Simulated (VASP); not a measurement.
# Ge2Sb (I4/mmm) in VASP: single point with PBE

Aim: the single point of Ge2Sb with PBE.

Program: VASP 6.6.1. These are calculated values, not measurements. Logs are shortened: lines on timing, memory, paths and dates and some standing lists are left out, and cuts for length are marked.

## Step 1: The cell of the first run

Symmetry: I4/mmm, No. 139, tetragonal system. The conventional cell has a = 3.494 Å, b = 3.494 Å, c = 11.367 Å, α = 90.00°, β = 90.00°, γ = 90.00°. Within 4.0 Å of Ge (site symmetry 4mm) lie 5 Sb at 3.07 to 3.86 Å and 9 Ge at 3.21 to 3.64 Å. Sb (site symmetry 4/mmm) has 10 Ge at 3.07 to 3.86 Å and 4 Sb at 3.49 Å within 4.0 Å.

## Step 2: Single point, PBE

Contents of INCAR:

```
SYSTEM = Ge2Sb
PREC = Accurate ; ENCUT = 520
EDIFF = 1E-6 ; ISMEAR = 0
SIGMA = 0.1 ; LREAL = .False.
LASPH = .True. ; NELM = 80
ALGO = Normal ; ISIF = 2
LWAVE = .False. ; LCHARG = .False.
GGA = PE ; NBANDS = 24
```

Contents of KPOINTS:

```
regular mesh
0
Gamma
  8 8 8
  0 0 0
```

Contents of POSCAR:

```
Ge2Sb
1.0
   -1.7468249553      1.7468249553      5.6836822333
    1.7468249553     -1.7468249553      5.6836822333
    1.7468249553      1.7468249553     -5.6836822333
Ge Sb
2 1
Direct
    0.3400000000      0.3400000000      0.0000000000
    0.6600000000      0.6600000000      0.0000000000
    0.0000000000      0.0000000000      0.0000000000
```

Potentials or basis: VASP PAW PBE potentials, release 64 (Ge_d, Sb).

Command:

```console
$ cat potpaw_PBE.64/Ge_d/POTCAR potpaw_PBE.64/Sb/POTCAR > POTCAR
$ mpirun -np 1 vasp_std > vasp.out
```

OUTCAR:

```text
SYSTEM = Ge2Sb
   PREC = Accurate
   ENCUT = 520
   EDIFF = 1E-6
   ISMEAR = 0
   LREAL = .False.
   LASPH = .True.
   NELM = 80
   ISIF = 2
   GGA = PE

 ion  position               nearest neighbor table
   1  0.340  0.340  0.000-   3 3.07   3 3.07   3 3.07   3 3.07
   2  0.660  0.660  0.000-   3 3.07   3 3.07   3 3.07   3 3.07
   3  0.000  0.000  0.000-   2 3.07   2 3.07   2 3.07   1 3.07   2 3.07   1 3.07   1 3.07   1 3.07

  LATTYP: Found a body centered tetragonal cell.
 ALAT       =     3.4936499106
 C/A-ratio  =     3.2537216829

  Lattice vectors:

 A1 = (  -1.7468249553,   1.7468249553,   5.6836822333)
 A2 = (   1.7468249553,  -1.7468249553,   5.6836822333)
 A3 = (   1.7468249553,   1.7468249553,  -5.6836822333)

Analysis of symmetry for initial positions (statically):
=====================================================================
 Subroutine PRICEL returns:
 Original cell was already a primitive cell.

 Routine SETGRP: Setting up the symmetry group for a
 body centered tetragonal supercell.

 Subroutine GETGRP returns: Found 16 space group operations
 (whereof 16 operations were pure point group operations)
 out of a pool of 16 trial point group operations.

The static configuration has the point symmetry D_4h.

Analysis of symmetry for dynamics (positions and initial velocities):
=====================================================================
 Subroutine PRICEL returns:
 Original cell was already a primitive cell.

 Routine SETGRP: Setting up the symmetry group for a
 body centered tetragonal supercell.

 Subroutine GETGRP returns: Found 16 space group operations
 (whereof 16 operations were pure point group operations)
 out of a pool of 16 trial point group operations.

The dynamic configuration has the point symmetry D_4h.

 Subroutine INISYM returns: Found 16 space group operations
 (whereof 16 operations are pure point group operations),
 and found     1 'primitive' translations

----------------------------------------------------------------------------------------

                                     Primitive cell

  volume of cell :      69.3727

  direct lattice vectors                    reciprocal lattice vectors
    -1.746824955  1.746824955  5.683682233     0.000000000  0.286233603  0.087971139
     1.746824955 -1.746824955  5.683682233     0.286233603  0.000000000  0.087971139
     1.746824955  1.746824955 -5.683682233     0.286233603  0.286233603  0.000000000

  length of vectors
     6.197341251  6.197341251  6.197341251     0.299447151  0.299447151  0.404795443

  position of ions in fractional coordinates (direct lattice)
     0.340000000  0.340000000  0.000000000
     0.660000000  0.660000000  0.000000000
     0.000000000  0.000000000  0.000000000

  ion indices of the primitive-cell ions
   primitive index   ion index
                 1           1
                 2           2
                 3           3

----------------------------------------------------------------------------------------

 KPOINTS: regular mesh

Automatic generation of k-mesh.
 Grid dimensions read from file:
 generate k-points for:    8    8    8

 Generating k-lattice:

  Cartesian coordinates                     Fractional coordinates (reciprocal lattice)
     0.000000000  0.035779200  0.010996392     0.125000000  0.000000000 -0.000000000
     0.035779200  0.000000000  0.010996392     0.000000000  0.125000000 -0.000000000
     0.035779200  0.035779200  0.000000000     0.000000000  0.000000000  0.125000000

  Length of vectors
     0.037430894  0.037430894  0.050599430

  Shift w.r.t. Gamma in fractional coordinates (k-lattice)
     0.000000000  0.000000000  0.000000000

 Subroutine IBZKPT returns following result:
 ===========================================

 Found     59 irreducible k-points:

 Following reciprocal coordinates:
            Coordinates               Weight
  0.000000  0.000000  0.000000      1.000000
  0.125000  0.000000 -0.000000      8.000000
  0.250000  0.000000 -0.000000      8.000000
  0.375000  0.000000 -0.000000      8.000000
  0.500000  0.000000 -0.000000      4.000000
  0.125000  0.125000 -0.000000      8.000000
[... 16 lines left out ...]
  0.250000  0.125000  0.125000     16.000000
  0.375000  0.125000  0.125000      8.000000
 [... further k-points ...]
   k-points           NKPTS =     59   k-points in BZ     NKDIM =     59   number of bands    NBANDS=     24
   number of dos      NEDOS =    301   number of ions     NIONS =      3
   total plane-waves  NPLWV = 110592
   dimension x,y,z NGX =    48 NGY =   48 NGZ =   48
   dimension x,y,z NGXF=    96 NGYF=   96 NGZF=   96
   ions per type =               2   1
   NGX,Y,Z   is equivalent  to a cutoff of  12.88, 12.88, 12.88 a.u.
   NGXF,Y,Z  is equivalent  to a cutoff of  25.75, 25.75, 25.75 a.u.
 SYSTEM =  Ge2Sb
   PREC   = accura    normal or accurate (medium, high low for compatibility)
   ISTART =      0    job   : 0-new  1-cont  2-samecut
   ICHARG =      2    charge: 1-file 2-atom 10-const
   ISPIN  =      1    spin polarized calculation?
   LNONCOLLINEAR =      F non collinear calculations
   LSORBIT =      F    spin-orbit coupling
   LASPH  =      T    aspherical Exc in radial PAW
   ENCUT  =  520.0 eV  38.22 Ry    6.18 a.u.  11.52 11.52 11.52*2*pi/ulx,y,z
   NELM   =     80;   NELMIN=  2; NELMDL= -5     # of ELM steps
   EDIFF  = 0.1E-05   stopping-criterion for ELM
   LREAL  =      F    real-space projection
[... 7 lines left out ...]
   TEBEG  =    0.0;   TEEND  =   0.0 temperature during run
   PSTRESS=    0.0 pullay stress
   NELECT =      33.0000    total number of electrons
   NUPDOWN=      -1.0000    fix difference up-down
   EMIN   =  10.00;   EMAX   =-10.00  energy-range for DOS
   EFERMI =   0.00;   METHOD = LEGACY
   ISMEAR =     0;   SIGMA  =   0.10  broadening in eV -4-tet -1-fermi 0-gaus
   EFERMI_NEDOS =   21; number of points for ismear=-14 and -15
   IALGO  =     38    algorithm
   IMIX   =      4    mixing-type and parameters
     AMIX     =   0.40;   BMIX     =  1.00
     AMIX_MAG =   1.60;   BMIX_MAG =  1.00
  volume/ion in A,a.u.               =      23.12       156.05
  Fermi-wavevector in a.u.,A,eV,Ry     =   1.277958  2.414991 22.220722  1.633177
  Thomas-Fermi vector in A             =   2.410528
   LORBIT       =      0    0 simple, 1 ext, 2 COOP (PROOUT), +10 PAW based schemes
   GGA     = PE    functional components
   LHFCALC =     F    Hartree Fock is set to
   AEXX    =    0.0000 exact exchange contribution
   IVDW    =     0    specifies the selected vdW correction
   LEPSILON=     F    determine dielectric tensor
   LRPA    =     F    only Hartree local field effects (RPA)
 non-spin polarized calculation
 Gauss-broadening in eV      SIGMA  =   0.10
  energy-cutoff  :      520.00
  volume of cell :       69.37
 maximum number of plane-waves:      1913
 NGX is ok and might be reduce to    48

 number of electron      33.0000003 magnetization

 Free energy of the ion-electron system (eV)
  ---------------------------------------------------
  ext. energy  EPLUGINS =         0.00000000
  ---------------------------------------------------
  free energy    TOTEN  =       -12.10232834 eV

  energy without entropy =      -12.08950935  energy(sigma->0) =      -12.09591884

 E-fermi :   6.7342     XC(G=0): -10.5156

 val. band max:        6.7216800048   @ k =   0.3750   0.3750   0.1250
 cond. band min:       6.7416834691   @ k =   0.3750   0.2500   0.1250
 fundamental gap:      0.0200034643
 Fermi energy:         6.7341633366

 k-point     1 :       0.0000    0.0000    0.0000
  band No.  band energies     occupation
      1     -18.0773      2.00000
      2     -18.0629      2.00000
      3     -18.0629      2.00000
      4     -18.0612      2.00000
      5     -18.0603      2.00000
      6     -18.0597      2.00000
[... 16 lines left out ...]
     23      13.8895      0.00000
     24      13.8895      0.00000

 k-point     2 :       0.1250    0.0000   -0.0000
  band No.  band energies     occupation
      1     -18.0749      2.00000
      2     -18.0635      2.00000
      3     -18.0627      2.00000
      4     -18.0620      2.00000
      5     -18.0600      2.00000
      6     -18.0584      2.00000
[... 16 lines left out ...]
     23      13.4143      0.00000
     24      13.6237      0.00000

 k-point     3 :       0.2500    0.0000   -0.0000
  band No.  band energies     occupation
      1     -18.0704      2.00000
      2     -18.0655      2.00000
      3     -18.0649      2.00000
      4     -18.0616      2.00000
      5     -18.0586      2.00000
      6     -18.0538      2.00000
[... 16 lines left out ...]
     23      13.5980      0.00000
     24      15.6079      0.00000

 k-point     4 :       0.3750    0.0000   -0.0000
  band No.  band energies     occupation
      1     -18.0681      2.00000
      2     -18.0672      2.00000
      3     -18.0672      2.00000
      4     -18.0611      2.00000
      5     -18.0582      2.00000
      6     -18.0516      2.00000
[... 16 lines left out ...]
     23      13.7871      0.00000
     24      15.2796      0.00000

 k-point     5 :       0.5000    0.0000   -0.0000
  band No.  band energies     occupation
      1     -18.0687      2.00000
      2     -18.0684      2.00000
      3     -18.0645      2.00000
      4     -18.0636      2.00000
      5     -18.0555      2.00000
      6     -18.0551      2.00000
[... 451 lines left out ...]
 k-point    22 :       0.1250    0.1250    0.1250
  band No.  band energies     occupation
      1     -18.0715      2.00000
      2     -18.0700      2.00000
      3     -18.0632      2.00000
      4     -18.0567      2.00000
      5     -18.0519      2.00000
      6     -18.0514      2.00000
[... 16 lines left out ...]
     23      15.7322      0.00000
     24      15.7871      0.00000

 k-point    23 :       0.2500    0.1250    0.1250
  band No.  band energies     occupation
      1     -18.0741      2.00000
      2     -18.0722      2.00000
      3     -18.0637      2.00000
      4     -18.0566      2.00000
      5     -18.0522      2.00000
      6     -18.0492      2.00000
[... 16 lines left out ...]
     23      15.1029      0.00000
     24      15.4382      0.00000

 k-point    24 :       0.3750    0.1250    0.1250
  band No.  band energies     occupation
      1     -18.0743      2.00000
      2     -18.0741      2.00000
      3     -18.0619      2.00000
      4     -18.0610      2.00000
      5     -18.0513      2.00000
      6     -18.0489      2.00000
[... 16 lines left out ...]
     23      14.8310      0.00000
     24      15.1858      0.00000

 [... further k-points ...]

------------------------ aborting loop because EDIFF is reached ----------------------------------------

  FORCE on cell =-STRESS in cart. coord.  units (eV):
  Direction    XX          YY          ZZ          XY          YZ          ZX
  --------------------------------------------------------------------------------------
  -------------------------------------------------------------------------------------
  Total       -0.2849495     -0.2849495     -1.2792189      0.0000000      0.0000000      0.0000000
  in kB       -6.5809692     -6.5809692    -29.5438376      0.0000000      0.0000000      0.0000000
  external PRESSURE =     -14.2352587 kB  Pullay stress =       0.0000000 kB

 VOLUME and BASIS-vectors are now :
 -----------------------------------------------------------------------------
  energy-cutoff  :      520.00
  volume of cell :       69.37
      direct lattice vectors                 reciprocal lattice vectors
    -1.746824955  1.746824955  5.683682233     0.000000000  0.286233603  0.087971139
     1.746824955 -1.746824955  5.683682233     0.286233603  0.000000000  0.087971139
     1.746824955  1.746824955 -5.683682233     0.286233603  0.286233603  0.000000000

 POSITION                                       TOTAL-FORCE (eV/Angst)
 -----------------------------------------------------------------------------------
      0.00000      0.00000      3.86490        -0.000000     -0.000000     -0.230717
      0.00000      0.00000      7.50246         0.000000      0.000000      0.230717
      0.00000      0.00000      0.00000         0.000000      0.000000      0.000000
 -----------------------------------------------------------------------------------
    total drift:                                0.000000      0.000000     -0.000000

  FREE ENERGIE OF THE ION-ELECTRON SYSTEM (eV)
  ---------------------------------------------------
  free  energy   TOTEN  =       -12.1023283367 eV

  energy  without entropy=      -12.0895093463  energy(sigma->0) =      -12.09591884
```

Run time: 4.3 min. Hardware: 1 thread of Oxide Virtual Turin-like, shared host; peak memory 0.32 GiB.

What came out:

- Free energy: -12.1023 eV
- Pressure: -1.4 GPa
- Largest force: 0.231 eV/Å
- Band gap on the k mesh: zero (an odd number of electrons rules out a gap without spin polarisation)

Forces on the atoms (eV/Å):
```
Ge   0.000  0.000 -0.231
Ge   0.000  0.000  0.231
Sb   0.000  0.000  0.000
```

Stress tensor (GPa, compression positive):
```
-0.66  0.00  0.00
 0.00 -0.66  0.00
 0.00  0.00 -2.95
```

Caveat: spin-orbit coupling is left out, which moves the levels of the heavy elements; an odd number of electrons without spin polarisation forces a metal; a magnetic or distorted state may lie lower.

The gap in the log of VASP goes by the Fermi energy; the results here count the filled bands.